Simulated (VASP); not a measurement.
HfS2: single point with PBE+D3(BJ)

The system is HfS2, a slab with vacuum.

```
CELL_PARAMETERS angstrom
3.61835 0.00000 0.00000
-1.80918 3.13359 0.00000
0.00000 0.00000 23.32156
ATOMIC_POSITIONS crystal
S 0.66667 0.33333 0.19295
S 0.33333 0.66667 0.31777
S 0.00000 0.00000 0.44383
S 0.66667 0.33333 0.56864
Hf 0.00000 0.00000 0.25536
Hf 0.33333 0.66667 0.50623
```

This cell differs from its parent crystal: layers slid over each other.

```yaml
Program: VASP 6.6.1
Task: single point
Functional: PBE
Dispersion: D3(BJ)
Potentials_or_basis: VASP PAW PBE potentials, release 64 (S, Hf_pv)
Cutoff: 400 eV
k_mesh: 9 × 9 × 1
Occupations: gaussian, width 0.05 eV
Spin: no spin polarisation
```

```json
{"Largest force": "0.146 eV/Å", "Band gap on the k mesh": "1.07 eV (least direct gap 2.01 eV)", "Dispersion energy per atom": "-0.279 eV"}
```

Forces on the atoms (eV/Å):
```
S    0.000  0.000  0.079
S    0.000  0.000 -0.146
S    0.000  0.000  0.146
S    0.000  0.000 -0.079
Hf   0.000  0.000  0.023
Hf   0.000  0.000 -0.023
```

Levels at points of the mesh, in eV from the valence-band top:
```tsv
k point	band 19	band 20	band 21	band 22	band 23	band 24	band 25	band 26
(0.00, 0.00, 0.00)	-0.09	-0.09	0.00	0.00	2.04	2.04	2.06	2.06
```

Run time: 2.2 min on 1 thread of Intel Xeon 8481C, with other jobs on the host, peak memory 0.3 GiB.

Caveat: the cell differs from its parent crystal (layers slid over each other); spin-orbit coupling is left out, which moves the levels of the heavy elements.
